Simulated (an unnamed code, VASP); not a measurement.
Al9H: VASP beside the unnamed code

The input INCAR:

```
SYSTEM = Al9H
PREC     = Accurate       ! precision mode
ENCUT    = 520            ! plane-wave cutoff, eV
EDIFF    = 1E-6           ! SCF threshold, eV
ISMEAR   = 0              ! smearing method
SIGMA    = 0.1            ! smearing width, eV
LREAL    = Auto         
LASPH    = .True.         ! aspherical terms in the spheres
NELM     = 100            ! most SCF steps
ALGO     = Normal         ! electronic algorithm
ISIF     = 2              ! what is computed and relaxed
LWAVE    = .False.        ! write WAVECAR
LCHARG   = .True.         ! write CHGCAR
LDIPOL   = .True.       
IDIPOL   = 3            
DIPOL    = 0.5 0.5 0.297
GGA      = PE             ! functional
LELF     = .True.         ! ELF
LVHAR    = .True.       
LVACPOTAV= .True.       
NBANDS   = 44             ! bands
```

File KPOINTS:

```
Automatic mesh
0
Gamma
  5 3 1
  0 0 0
```

POSCAR

```
Al9H
1.0
    5.7086446660      0.0000000000      0.0000000000
   -1.4271611665      9.7033329366      0.0000000000
    0.0000000000      0.0000000000     22.7902708839
Al H
18 2
Direct
    0.2662242802      0.0648971207      0.1755134908
    0.7662242802      0.0648971207      0.1755134908
    0.3354843969      0.3419375876      0.2192156219
    0.8354843969      0.3419375876      0.2192156219
    0.1493364202      0.5973456810      0.2279560482
    0.6493364202      0.5973456810      0.2279560482
    0.4631884436      0.8527537744      0.2366964744
    0.9631884436      0.8527537744      0.2366964744
    0.0319869115      0.1277383811      0.2808269846
    0.5319869115      0.1277383811      0.2808269846
    0.0997952748      0.4042696946      0.3301089530
    0.5997952748      0.4042696946      0.3301089530
    0.4144272444      0.6597110304      0.3369829646
    0.9144272444      0.6597110304      0.3369829646
    0.2263180843      0.9111292163      0.3449343063
    0.7263180843      0.9111292163      0.3449343063
    0.2962616061      0.1814597108      0.3857027821
    0.7962616061      0.1814597108      0.3857027821
    0.6062804321      0.3915457330      0.4335302083
    0.6062804321      0.4578200255      0.4335302083
```

Input for the unnamed code:

```yaml
crystal:
  lattice:
    - [5.708644666, 0.0, 0.0]
    - [-1.4271611665, 9.7033329366, 0.0]
    - [0.0, 0.0, 22.7902708839]
  atoms:
    - { symbol: Al, position: [0.2662242802, 0.0648971207, 0.1755134908] }
    - { symbol: Al, position: [0.7662242802, 0.0648971207, 0.1755134908] }
    - { symbol: Al, position: [0.3354843969, 0.3419375876, 0.2192156219] }
    - { symbol: Al, position: [0.8354843969, 0.3419375876, 0.2192156219] }
    - { symbol: Al, position: [0.1493364202, 0.597345681, 0.2279560482] }
    - { symbol: Al, position: [0.6493364202, 0.597345681, 0.2279560482] }
    - { symbol: Al, position: [0.4631884436, 0.8527537744, 0.2366964744] }
    - { symbol: Al, position: [0.9631884436, 0.8527537744, 0.2366964744] }
    - { symbol: Al, position: [0.0319869115, 0.1277383811, 0.2808269846] }
    - { symbol: Al, position: [0.5319869115, 0.1277383811, 0.2808269846] }
    - { symbol: Al, position: [0.0997952748, 0.4042696946, 0.330108953] }
    - { symbol: Al, position: [0.5997952748, 0.4042696946, 0.330108953] }
    - { symbol: Al, position: [0.4144272444, 0.6597110304, 0.3369829646] }
    - { symbol: Al, position: [0.9144272444, 0.6597110304, 0.3369829646] }
    - { symbol: Al, position: [0.2263180843, 0.9111292163, 0.3449343063] }
    - { symbol: Al, position: [0.7263180843, 0.9111292163, 0.3449343063] }
    - { symbol: Al, position: [0.2962616061, 0.1814597108, 0.3857027821] }
    - { symbol: Al, position: [0.7962616061, 0.1814597108, 0.3857027821] }
    - { symbol: H, position: [0.6062804321, 0.391545733, 0.4335302083] }
    - { symbol: H, position: [0.6062804321, 0.4578200255, 0.4335302083] }
basis:
  ecutwfc: 420
kpoints:
  mp_grid: { grid: [5, 3, 1] }
hamiltonian:
  xc: pbe
scf:
  occupations: { method: gaussian, width: 0.1 }
output:
  forces: true
  eigenvalues: true
efield:
  axis: 3
  dipole_correction: true
  ramp_width: 0.04
```

Alike in both runs: task single point; functional PBE; k mesh 5 × 3 × 1; occupations gaussian, width 0.1 eV; no spin polarisation.

|  | VASP | unnamed code |
| --- | --- | --- |
| version | VASP 6.6.1 | unnamed code |
| potentials or method | VASP PAW PBE potentials, release 64 (Al, H) | scalar-relativistic, plane waves, PAW |
| plane-wave cutoff (eV) | 520 | 420 |
| valence electrons in the cell | 56 | 56 |

|  | VASP | unnamed code | unnamed code less VASP |
| --- | --- | --- | --- |
| gap on the k mesh at the Fermi level (eV) | none | none | - |
| rms of the force components (eV/Å) | 0.956 | 0.949 | -0.0067 |
| work function, face that differs most (eV) | 4.19 | 4.19 | -0.002 |

Atom by atom the forces differ by 0.007 eV/Å (rms over components). A gap of «none» marks a metal or a gap that the smearing closes. The functional is the same, so the differences come from potentials, cutoffs and numerics.

How long it took:

- unnamed code: 14 s of wall time on 1 thread of an AMD EPYC 9R45 (Zen 5), started by `dft run input.yaml --threads 1 --pin off --max-ram 3072MiB --backend cpu --events-out ev --progress --plain --runs-dir out`.

Each time is that of a single run on a host shared with other jobs, which can slow it. A run may also have computed things that aren't shown. The unnamed code was a development build. These times show the scale of the cost.
